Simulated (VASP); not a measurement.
# Ge (I4/mmm) in VASP: a series of runs, part 3 of 3

VASP 6.6.1.

## 5. Elastic constants, PBEsol

File INCAR:

```
ALGO = Normal
EDIFF = 1E-8
ENCUT = 600
GGA = PS
IBRION = 6
ISIF = 3
ISMEAR = -1
LASPH = T
LCHARG = F
LREAL = F
LWAVE = F
NBANDS = 13
NELM = 80
NFREE = 2
NSW = 1
POTIM = 0.015
PREC = Accurate
SIGMA = 0.05
```

File KPOINTS:

```
k-points
0
Gamma
  9 9 9
```

File POSCAR:

```
Ge
1.0
   -1.6084200000      1.6084200000      1.8731800000
    1.6084200000     -1.6084200000      1.8731800000
    1.6084200000      1.6084200000     -1.8731800000
Ge
1
Direct
    0.5000000000      0.5000000000      0.0000000000
```

Potentials or basis: VASP PAW PBE potentials, release 64 (Ge_d).

On the command line:

```console
> cat potpaw_PBE.64/Ge_d/POTCAR > POTCAR
> mpirun -np 1 vasp_std > vasp.out
```

OUTCAR:

```text
EDIFF = 1E-8
   ENCUT = 600
   GGA = PS
   IBRION = 6
   ISIF = 3
   ISMEAR = -1
   LASPH = T
   LREAL = F
   NELM = 80
   NFREE = 2
   NSW = 1
   POTIM = 0.015
   PREC = Accurate

 ion  position               nearest neighbor table
   1  0.500  0.500  0.000-

  LATTYP: Found a body centered tetragonal cell.
 ALAT       =     3.2168400000
 C/A-ratio  =     1.1646087465

  Lattice vectors:

 A1 = (  -1.6084200000,   1.6084200000,   1.8731800000)
 A2 = (   1.6084200000,  -1.6084200000,   1.8731800000)
 A3 = (   1.6084200000,   1.6084200000,  -1.8731800000)

Analysis of symmetry for initial positions (statically):
=====================================================================
 Subroutine PRICEL returns:
 Original cell was already a primitive cell.

 Routine SETGRP: Setting up the symmetry group for a
 body centered tetragonal supercell.

 Subroutine GETGRP returns: Found 16 space group operations
 (whereof 16 operations were pure point group operations)
 out of a pool of 16 trial point group operations.

The static configuration has the point symmetry D_4h.

Analysis of symmetry for dynamics (positions and initial velocities):
=====================================================================
 Subroutine PRICEL returns:
 Original cell was already a primitive cell.

 Routine SETGRP: Setting up the symmetry group for a
 body centered tetragonal supercell.

 Subroutine GETGRP returns: Found 16 space group operations
 (whereof 16 operations were pure point group operations)
 out of a pool of 16 trial point group operations.

The dynamic configuration has the point symmetry D_4h.

 Subroutine INISYM returns: Found 16 space group operations
 (whereof 16 operations are pure point group operations),
 and found     1 'primitive' translations

----------------------------------------------------------------------------------------

                                     Primitive cell

  volume of cell :      19.3838

  direct lattice vectors                    reciprocal lattice vectors
    -1.608420000  1.608420000  1.873180000     0.000000000  0.310864078  0.266925763
     1.608420000 -1.608420000  1.873180000     0.310864078  0.000000000  0.266925763
     1.608420000  1.608420000 -1.873180000     0.310864078  0.310864078  0.000000000

  length of vectors
     2.946664743  2.946664743  2.946664743     0.409738743  0.409738743  0.439628195

  position of ions in fractional coordinates (direct lattice)
     0.500000000  0.500000000  0.000000000

  ion indices of the primitive-cell ions
[... 225 lines left out ...]
[... ionic steps 4 to 14 ...]

--------------------------------------- Ionic step       15  -------------------------------------------

 number of electron      14.0000001 magnetization

------------------------ aborting loop because EDIFF is reached ----------------------------------------
[... 65 lines left out ...]
--------------------------------------- Ionic step       17  -------------------------------------------

 number of electron      13.9999999 magnetization

 Free energy of the ion-electron system (eV)
  ---------------------------------------------------
  ext. energy  EPLUGINS =         0.00000000
  ---------------------------------------------------
  free energy    TOTEN  =        -4.64201531 eV

  energy without entropy =       -4.63552346  energy(sigma->0) =       -4.63876939

 E-fermi :   6.3874     XC(G=0): -11.3037

 val. band max:        6.3519219187   @ k =  -0.3333  -0.4444   0.2222
 cond. band min:       6.4808845085   @ k =  -0.3333   0.3333   0.2222
 fundamental gap:      0.1289625899
 Fermi energy:         6.3873963976

 k-point     1 :       0.0000    0.0000    0.0000
  band No.  band energies     occupation
      1     -18.3010      2.00000
      2     -18.3010      2.00000
      3     -18.2811      2.00000
      4     -18.2475      2.00000
      5     -18.2112      2.00000
      6      -6.5901      2.00000
      7      14.9533      0.00000
      8      15.2511      0.00000
      9      15.2512      0.00000
     10      20.2960      0.00000
     11      20.2960      0.00000
     12      21.6509      0.00000
     13      21.8828      0.00000
[... 354 lines left out ...]
  band No.  band energies     occupation
      1     -18.3318      2.00000
      2     -18.2981      2.00000
      3     -18.2195      2.00000
      4     -18.2077      2.00000
      5     -18.1735      2.00000
      6      -0.1376      2.00000
      7       1.8157      2.00000
      8       7.9283      0.00000
      9      10.4886      0.00000
     10      14.5264      0.00000
     11      16.8362      0.00000
     12      27.2317      0.00000
     13      28.0570      0.00000

 [... further k-points ...]

------------------------ aborting loop because EDIFF is reached ----------------------------------------

  FORCE on cell =-STRESS in cart. coord.  units (eV):
  Direction    XX          YY          ZZ          XY          YZ          ZX
  --------------------------------------------------------------------------------------
  -------------------------------------------------------------------------------------
  Total       -0.3230493     -0.3230493     -0.6934825      0.0000000      0.0000000      0.0000000
  in kB      -26.7018285    -26.7018285    -57.3201977      0.0000000      0.0000000      0.0000000
  external PRESSURE =     -36.9079515 kB  Pullay stress =       0.0000000 kB
[... 16 lines left out ...]
  FREE ENERGIE OF THE ION-ELECTRON SYSTEM (eV)
  ---------------------------------------------------
  free  energy   TOTEN  =        -4.6420153135 eV

  energy  without entropy=       -4.6355234636  energy(sigma->0) =       -4.63876939

 INTERNAL STRAIN TENSORS FROM STRAINED CELLS
 ============================================

 INTERNAL STRAIN TENSOR FOR ION    1 for displacements in x,y,z  (eV/Angst):
          X           Y           Z          XY          YZ          ZX
  --------------------------------------------------------------------------------
  x    -0.00000     0.00000     0.00000     0.00000     0.00000    -0.00000
  y     0.00000     0.00000    -0.00000     0.00000     0.00000     0.00000
  z    -0.00000     0.00000     0.00000     0.00000     0.00000    -0.00000

 INTERNAL STRAIN TENSORS FROM DISPLACED ATOMS
 ============================================

 INTERNAL STRAIN TENSOR FOR ION    1 for displacements in x,y,z  (eV/Angst):
          X           Y           Z          XY          YZ          ZX
  --------------------------------------------------------------------------------
  x     0.00000     0.00000     0.00000     0.00000     0.00000     0.00000
  y     0.00000     0.00000     0.00000     0.00000     0.00000     0.00000
  z     0.00000     0.00000     0.00000     0.00000     0.00000     0.00000

 Eigenvectors and eigenvalues of the dynamical matrix
 ----------------------------------------------------

   1 f  =    0.000000 THz     0.000000 2PiTHz    0.000000 cm-1     0.000000 meV
             X         Y         Z           dx          dy          dz
      0.000000  0.000000  1.873180     1.000000    0.000000    0.000000

   2 f  =    0.000000 THz     0.000000 2PiTHz    0.000000 cm-1     0.000000 meV
             X         Y         Z           dx          dy          dz
      0.000000  0.000000  1.873180     0.000000    1.000000    0.000000

   3 f/i=    0.000000 THz     0.000000 2PiTHz    0.000000 cm-1     0.000000 meV
             X         Y         Z           dx          dy          dz
      0.000000  0.000000  1.873180     0.000000    0.000000    1.000000

--------------------------------------------------------------------------------------------------------

 ELASTIC MODULI CONTR FROM IONIC RELAXATION (kBar)
 Direction    XX          YY          ZZ          XY          YZ          ZX
 --------------------------------------------------------------------------------
 XX           0.0000      0.0000      0.0000      0.0000      0.0000      0.0000
 YY           0.0000      0.0000      0.0000      0.0000      0.0000      0.0000
 ZZ           0.0000      0.0000      0.0000      0.0000      0.0000      0.0000
 XY           0.0000      0.0000      0.0000      0.0000      0.0000      0.0000
 YZ           0.0000      0.0000      0.0000      0.0000      0.0000      0.0000
 ZX           0.0000      0.0000      0.0000      0.0000      0.0000      0.0000
 --------------------------------------------------------------------------------

 TOTAL ELASTIC MODULI (kBar)
 Direction    XX          YY          ZZ          XY          YZ          ZX
 --------------------------------------------------------------------------------
 XX        -266.1718   1454.4792    771.0995      0.0000      0.0000      0.0000
 YY        1454.4792   -266.1718    771.0995      0.0000      0.0000      0.0000
 ZZ         771.0995    771.0995   -267.0257      0.0000      0.0000      0.0000
 XY           0.0000      0.0000      0.0000   -382.0698      0.0000      0.0000
 YZ           0.0000      0.0000      0.0000      0.0000    -68.6284      0.0000
 ZX           0.0000      0.0000      0.0000      0.0000      0.0000    -68.6283
 --------------------------------------------------------------------------------
```

It took 5.2 min on 1 thread of AMD EPYC 7R13 (Zen 3), shared host; peak memory 0.21 GiB.

Results:

```yaml
Voigt_bulk_modulus: 54 GPa
```

Elastic tensor in Voigt notation (GPa, in the Cartesian axes of the cell as first typed):
```
-29 143  73   0   0   0
143 -29  73   0   0   0
 73  73 -32   0   0   0
  0   0   0  -7   0   0
  0   0   0   0  -7   0
  0   0   0   0   0 -38
```

Clamped-ion elastic tensor (GPa):
```
-29 143  73   0   0   0
143 -29  73   0   0   0
 73  73 -32   0   0   0
  0   0   0  -7   0   0
  0   0   0   0  -7   0
  0   0   0   0   0 -38
```

Note on the elastic constants: the pressures along x, y and z are −2.7, −2.7 and −5.7 GPa, from the first "in kB" line of OUTCAR. That line isn't among those quoted here. VASP's IBRION = 6 tables leave the pressure out of the nine constants of the upper-left block (C11, C12, …, C33). This is a convention, and it matters only for a stressed cell: the moduli and the test of stability need the slopes of stress against strain, which include it. So each of those nine had the mean of the pressures along its two axes added, and the others, such as C44, are unchanged. For a stress that isn't hydrostatic this is approximate, and the constants may still be off by about 3.1 GPa. That makes C11 −29 GPa in place of −27, and the Voigt bulk modulus 54 GPa in place of 58. The table in the OUTCAR excerpt is as VASP printed it.

Caveat: the cell is under stress, which shifts elastic constants; the elastic tensor has a negative eigenvalue, so either the cell is unstable as it stands or the mesh is too thin; the PAW data sets were made with another functional, which shifts forces and pressure a little.

## 6. Electric field gradients, PBE

File INCAR:

```
PREC     = Accurate       # precision mode
ENCUT    = 410            # plane-wave cutoff, eV
EDIFF    = 1E-8           # SCF threshold, eV
ISMEAR   = -1             # smearing method
SIGMA    = 0.05           # smearing width, eV
LREAL    = F              # projectors in reciprocal space
LASPH    = T              # aspherical terms in the spheres
NELM     = 120            # most SCF steps
ALGO     = Normal         # electronic algorithm
ISIF     = 2              # what is computed and relaxed
LWAVE    = F              # write WAVECAR
LCHARG   = F              # write CHGCAR
GGA      = PE             # functional
LEFG     = T            
NBANDS   = 13             # bands
GGA_COMPAT= F
```

File KPOINTS:

```
regular mesh
0
Gamma
  12 12 12
```

POSCAR is that of step 5.

Potentials or basis: VASP PAW PBE potentials, release 64 (Ge_d).

On the command line:

```console
> cat potpaw_PBE.64/Ge_d/POTCAR > POTCAR
> mpirun -np 1 vasp_std > vasp.out
```

OUTCAR:

```text
PREC = Accurate
   ENCUT = 410
   EDIFF = 1E-8
   ISMEAR = -1
   LREAL = F
   LASPH = T
   NELM = 120
   ISIF = 2
   GGA = PE

 ion  position               nearest neighbor table
   1  0.500  0.500  0.000-

  LATTYP: Found a body centered tetragonal cell.
 ALAT       =     3.2168400000
 C/A-ratio  =     1.1646087465

  Lattice vectors:

 A1 = (  -1.6084200000,   1.6084200000,   1.8731800000)
 A2 = (   1.6084200000,  -1.6084200000,   1.8731800000)
 A3 = (   1.6084200000,   1.6084200000,  -1.8731800000)

Analysis of symmetry for initial positions (statically):
=====================================================================
 Subroutine PRICEL returns:
 Original cell was already a primitive cell.

 Routine SETGRP: Setting up the symmetry group for a
 body centered tetragonal supercell.

 Subroutine GETGRP returns: Found 16 space group operations
 (whereof 16 operations were pure point group operations)
 out of a pool of 16 trial point group operations.

The static configuration has the point symmetry D_4h.

Analysis of symmetry for dynamics (positions and initial velocities):
=====================================================================
 Subroutine PRICEL returns:
 Original cell was already a primitive cell.

 Routine SETGRP: Setting up the symmetry group for a
 body centered tetragonal supercell.

 Subroutine GETGRP returns: Found 16 space group operations
 (whereof 16 operations were pure point group operations)
 out of a pool of 16 trial point group operations.

The dynamic configuration has the point symmetry D_4h.

 Subroutine INISYM returns: Found 16 space group operations
 (whereof 16 operations are pure point group operations),
 and found     1 'primitive' translations

----------------------------------------------------------------------------------------

                                     Primitive cell

  volume of cell :      19.3838

  direct lattice vectors                    reciprocal lattice vectors
    -1.608420000  1.608420000  1.873180000     0.000000000  0.310864078  0.266925763
     1.608420000 -1.608420000  1.873180000     0.310864078  0.000000000  0.266925763
     1.608420000  1.608420000 -1.873180000     0.310864078  0.310864078  0.000000000

  length of vectors
     2.946664743  2.946664743  2.946664743     0.409738743  0.409738743  0.439628195

  position of ions in fractional coordinates (direct lattice)
     0.500000000  0.500000000  0.000000000

  ion indices of the primitive-cell ions
   primitive index   ion index
                 1           1

----------------------------------------------------------------------------------------

 KPOINTS: regular mesh

Automatic generation of k-mesh.
 Grid dimensions read from file:
 generate k-points for:   12   12   12

 Generating k-lattice:

  Cartesian coordinates                     Fractional coordinates (reciprocal lattice)
     0.000000000  0.025905340  0.022243814     0.083333333  0.000000000  0.000000000
     0.025905340  0.000000000  0.022243814     0.000000000  0.083333333  0.000000000
[... 73 lines left out ...]
   ISMEAR =    -1;   SIGMA  =   0.05  broadening in eV -4-tet -1-fermi 0-gaus
   EFERMI_NEDOS =   21; number of points for ismear=-14 and -15
   IALGO  =     38    algorithm
   IMIX   =      4    mixing-type and parameters
     AMIX     =   0.40;   BMIX     =  1.00
     AMIX_MAG =   1.60;   BMIX_MAG =  1.00
  volume/ion in A,a.u.               =      19.38       130.81
  Fermi-wavevector in a.u.,A,eV,Ry     =   1.468829  2.775685 29.354024  2.157460
  Thomas-Fermi vector in A             =   2.584280
   LORBIT       =      0    0 simple, 1 ext, 2 COOP (PROOUT), +10 PAW based schemes
   GGA     = PE    functional components
   LHFCALC =     F    Hartree Fock is set to
   AEXX    =    0.0000 exact exchange contribution
   IVDW    =     0    specifies the selected vdW correction
   LEPSILON=     F    determine dielectric tensor
   LRPA    =     F    only Hartree local field effects (RPA)
 non-spin polarized calculation
  energy-cutoff  :      410.00
  volume of cell :       19.38
 maximum number of plane-waves:       384
   NGX =  9   NGY =  9   NGZ =  9

 number of electron      14.0000028 magnetization

 Free energy of the ion-electron system (eV)
  ---------------------------------------------------
  ext. energy  EPLUGINS =         0.00000000
  ---------------------------------------------------
  free energy    TOTEN  =        -4.18482436 eV

  energy without entropy =       -4.18089488  energy(sigma->0) =       -4.18285962

 E-fermi :   6.5963     XC(G=0): -11.1617

 val. band max:        6.5917188754   @ k =  -0.3333   0.3333   0.1667
 cond. band min:       6.6221512052   @ k =   0.3333   0.3333   0.1667
 fundamental gap:      0.0304323298
 Fermi energy:         6.5962713931

 k-point     1 :       0.0000    0.0000    0.0000
  band No.  band energies     occupation
      1     -18.2223      2.00000
      2     -18.2223      2.00000
      3     -18.2042      2.00000
      4     -18.1707      2.00000
      5     -18.1329      2.00000
      6      -6.4390      2.00000
      7      15.1068      0.00000
      8      15.4076      0.00000
      9      15.4076      0.00000
     10      20.4274      0.00000
     11      20.4274      0.00000
     12      21.8059      0.00000
     13      22.0376      0.00000
[... 354 lines left out ...]
  band No.  band energies     occupation
      1     -18.2298      2.00000
      2     -18.2024      2.00000
      3     -18.1639      2.00000
      4     -18.1477      2.00000
      5     -18.1243      2.00000
      6      -2.9453      2.00000
      7       5.0623      2.00000
      8       9.3236      0.00000
      9      12.0674      0.00000
     10      17.0846      0.00000
     11      19.9412      0.00000
     12      22.9224      0.00000
     13      24.6318      0.00000

 [... further k-points ...]

------------------------ aborting loop because EDIFF is reached ----------------------------------------

  FORCE on cell =-STRESS in cart. coord.  units (eV):
  Direction    XX          YY          ZZ          XY          YZ          ZX
  --------------------------------------------------------------------------------------
  -------------------------------------------------------------------------------------
  Total        0.0022103      0.0022103      0.0825689      0.0000000      0.0000000      0.0000000
  in kB        0.1826895      0.1826895      6.8247801      0.0000000      0.0000000      0.0000000
  external PRESSURE =       2.3967197 kB  Pullay stress =       0.0000000 kB

 VOLUME and BASIS-vectors are now :
 -----------------------------------------------------------------------------
  energy-cutoff  :      410.00
  volume of cell :       19.38
      direct lattice vectors                 reciprocal lattice vectors
    -1.608420000  1.608420000  1.873180000     0.000000000  0.310864078  0.266925763
     1.608420000 -1.608420000  1.873180000     0.310864078  0.000000000  0.266925763
     1.608420000  1.608420000 -1.873180000     0.310864078  0.310864078  0.000000000

 POSITION                                       TOTAL-FORCE (eV/Angst)
 -----------------------------------------------------------------------------------
      0.00000      0.00000      1.87318         0.000000      0.000000      0.000000
 -----------------------------------------------------------------------------------
    total drift:                               -0.000000     -0.000000      0.000000

  FREE ENERGIE OF THE ION-ELECTRON SYSTEM (eV)
  ---------------------------------------------------
  free  energy   TOTEN  =        -4.1848243558 eV

  energy  without entropy=       -4.1808948777  energy(sigma->0) =       -4.18285962

 Electric field gradients (V/A^2)
---------------------------------------------------------------------
 ion       V_xx      V_yy      V_zz      V_xy      V_xz      V_yz
---------------------------------------------------------------------
   1       8.335     8.335   -16.669     0.009     0.007     0.007
---------------------------------------------------------------------

 Electric field gradients after diagonalization (V/A^2)
 (convention: |V_zz| > |V_xx| > |V_yy|)
----------------------------------------------------------------------
 ion       V_xx      V_yy      V_zz     asymmetry (V_yy - V_xx)/ V_zz
----------------------------------------------------------------------
   1       8.343     8.326   -16.669       0.001
----------------------------------------------------------------------

           NMR quadrupolar parameters

 Cq : quadrupolar parameter    Cq=e*Q*V_zz/h
 eta: asymmetry parameters     (V_yy - V_xx)/ V_zz
 Q  : nuclear electric quadrupole moment in mb (millibarn)
----------------------------------------------------------------------
 ion       Cq(MHz)       eta       Q (mb)
----------------------------------------------------------------------
   1      -0.040       0.001       1.000
----------------------------------------------------------------------
```

It took 20 s on 1 thread of Intel Xeon 8481C, shared host; peak memory 0.14 GiB.

Results:

* Free energy: -4.1848 eV
* Pressure: 0.2 GPa
* Band gap on the k mesh: zero (bands 7 and 8 overlap by 11.31 eV)
* Largest electric field gradient by atom: Ge -16.7 V/Å²

Levels at points of the mesh, in eV from the Fermi level:
```tsv
k point	band 3	band 4	band 5	band 6	band 7	band 8	band 9	band 10	band 11	band 12
(0.00, 0.00, 0.00)	-24.80	-24.77	-24.73	-13.04	8.51	8.81	8.81	13.83	13.83	15.21
(0.50, 0.00, 0.00)	-24.77	-24.73	-24.70	-7.81	-5.40	5.04	7.27	10.25	10.66	15.70
(0.50, 0.50, 0.00)	-24.74	-24.72	-24.69	-6.74	-4.86	3.09	4.57	7.68	7.83	22.46
(0.50, 0.50, 0.50)	-24.72	-24.70	-24.70	-3.62	-2.49	0.69	0.69	4.43	5.21	26.42
```

Electric field gradients, principal values (V/Å²):
| atom | least | middle | greatest (by size) |
| --- | --- | --- | --- |
| 1 Ge | 8.326 | 8.343 | -16.669 |

Caveat: without QUAD_EFG the Cq values of the log hold for a quadrupole moment of 1 mb, not for the nuclei.

The gap in the log of VASP goes by the Fermi energy; the results here count the filled bands.